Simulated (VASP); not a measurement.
## GaAs: single point with PBE

Crystal: GaAs.

```
Ga As
1.0
     7.05311    0.00000    0.00000
     0.00000    7.05311    0.00000
     0.00000    0.00000    7.05311
Ga As
8 8
Direct
  0.34164 0.34164 0.34164
  0.15836 0.65836 0.84164
  0.84164 0.15836 0.65836
  0.65836 0.84164 0.15836
  0.65836 0.65836 0.65836
  0.84164 0.34164 0.15836
  0.15836 0.84164 0.34164
  0.34164 0.15836 0.84164
  0.14098 0.14098 0.14098
  0.35901 0.85901 0.64099
  0.64099 0.35901 0.85901
  0.85901 0.64099 0.35901
  0.85901 0.85901 0.85901
  0.64099 0.14098 0.35901
  0.35901 0.64099 0.14098
  0.14098 0.35901 0.64099
```

```yaml
Program: VASP 6.6.1
Task: single point
Functional: PBE
Potentials_or_basis: VASP PAW PBE potentials, release 64 (Ga_d, As)
Cutoff: 520 eV
k_mesh: 4 × 4 × 4
Occupations: gaussian, width 0.1 eV
Spin: no spin polarisation
Dipole_correction: no
Further_INCAR_settings: LREAL = Auto; ALGO = Normal; EDIFF = 1e-06; NBANDS = 86
```

```json
{
  "Pressure": "0.0 GPa",
  "Largest force": "0.014 eV/Å",
  "Band gap on the k mesh": "zero (filled and empty bands touch)"
}
```

Forces on the atoms (eV/Å):
```
Ga  -0.001 -0.001 -0.001
Ga   0.001  0.001 -0.001
Ga  -0.001  0.001  0.001
Ga   0.001 -0.001  0.001
Ga   0.001  0.001  0.001
Ga  -0.001 -0.001  0.001
Ga   0.001 -0.001 -0.001
Ga  -0.001  0.001 -0.001
As  -0.008 -0.008 -0.008
As   0.008  0.008 -0.008
As  -0.008  0.008  0.008
As   0.008 -0.008  0.008
As   0.008  0.008  0.008
As  -0.008 -0.008  0.008
As   0.008 -0.008 -0.008
As  -0.008  0.008 -0.008
```

Levels at points of the mesh, in eV from the Fermi level:
```tsv
k point	band 69	band 70	band 71	band 72	band 73	band 74	band 75	band 76
(0.00, 0.00, 0.00)	-1.34	-0.55	-0.01	-0.01	-0.01	1.52	2.07	2.07
(0.50, 0.00, 0.00)	-1.20	-1.20	-0.71	-0.71	0.11	0.11	1.39	1.39
(0.50, 0.50, 0.00)	-1.20	-1.20	-1.20	-1.20	0.84	0.84	0.84	0.84
(0.50, 0.50, 0.50)	-2.26	-2.26	-2.26	-2.26	1.84	1.84	1.84	1.84
```

Wall time 6.1 min on 1 thread of Intel(R) Xeon(R) Platinum 8488C (Sapphire Rapids), on a shared host, peak memory 0.49 GiB.

Caveat: semilocal functionals underestimate gaps, and a narrow one can read as zero.
